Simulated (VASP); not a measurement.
Crystal: FeS2.

```
CELL_PARAMETERS angstrom
4.44740 0.00000 0.00000
0.00000 5.42870 0.00000
0.00000 0.00000 3.38520
ATOMIC_POSITIONS crystal
Fe 0.00000 0.00000 0.00000
Fe 0.50000 0.50000 0.50000
S 0.19990 0.37804 0.00000
S 0.80010 0.62196 0.00000
S 0.69990 0.12196 0.50000
S 0.30010 0.87804 0.50000
```

Base run:

| Quantity | Value |
| --- | --- |
| Program | VASP 6.6.1 |
| Functional | PBE |
| Potentials or basis | VASP PAW PBE potentials, release 64 (Fe, S) |
| Cutoff | 600 eV |
| k mesh | 5 × 4 × 7 |
| Occupations | fermi-dirac, width 0.05 eV |
| Spin | collinear spin, zero start |
| Starting moments | [0.0, 0.0, 0.0, 0.0, 0.0, 0.0] μB |
| Hubbard terms | Fe d U = 5.3 eV |

Its results: pressure 7.0 GPa; net moment 0.00 μB per cell; largest force 0.994 eV/Å.

The run is repeated on the same cell with these changes: spin from collinear spin, zero start to collinear spin, ferromagnetic start; moments at the start from [0.0, 0.0, 0.0, 0.0, 0.0, 0.0] to [4.0, 4.0, 0.0, 0.0, 0.0, 0.0]. What comes out?

Pressure 34.0 GPa; net moment 6.75 μB per cell; site moments Fe +3.33; S +0.01 μB; largest force 1.950 eV/Å.

Caveats: the stress differs along the axes, from 5 to 10 GPa (at least some runs); no moment was typed at the start, so none could form (at least some runs); the cell stands under pressure (at least some runs); the run started ferromagnetic, and an antiferromagnetic order may lie lower in energy (at least some runs); forces of over 1 eV/Å act on the atoms, so gaps and moduli don't describe the material at rest (at least some runs).

Cost: of two timed runs behind this (PBE+U single point; inputs of 6 atoms), the shorter took 2.8 min of wall time and the longer 4 min, on one MPI rank of Intel Xeon Platinum 8559C (Emerald Rapids). Launch command: `mpirun -np 1 vasp_std > vasp.out`. The hosts were shared, so the times are rough.
